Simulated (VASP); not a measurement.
A run of VASP 6.6.1:

File INCAR:

```
SYSTEM = SiC
  PREC = Accurate
  ENCUT = 520
  EDIFF = 1E-6
  ISMEAR = 0
  SIGMA = 0.05
  LREAL = .False.
  LASPH = .True.
  NELM = 80
  ALGO = Normal
  ISIF = 2
  LWAVE = .False.
  LCHARG = .False.
  NBANDS = 16
```

Contents of KPOINTS:

```
Automatic mesh
0
Gamma
  12 12 6
  0 0 0
```

File POSCAR:

```
SiC
1.0
    3.0759982064      0.0000000000      0.0000000000
   -1.5379991032      2.6638925888      0.0000000000
    0.0000000000      0.0000000000      5.0480000000
Si C
2 2
Direct
    0.3051790450      0.6103580900      0.0000000000
    0.6948209550      0.3896419100      0.5000000000
    0.3588773083      0.7177546167      0.3850000000
    0.6411226917      0.2822453833      0.8850000000
```

Potentials or basis: VASP PAW LDA potentials, release 64 (Si, C).

Run with:

```bash
$ cat potpaw_LDA.64/Si/POTCAR potpaw_LDA.64/C/POTCAR > POTCAR
$ mpirun -np 1 vasp_std > vasp.out
```

Hardware: 1 thread of Intel(R) Xeon(R) 6975P-C (Granite Rapids), on a shared host.

Q: How long does it take, and how much memory?

A: Wall time 28 s on 1 thread of Intel(R) Xeon(R) 6975P-C (Granite Rapids) (shared host), peak memory 0.2 GiB. Counts: scf iterations 12, k points 172.
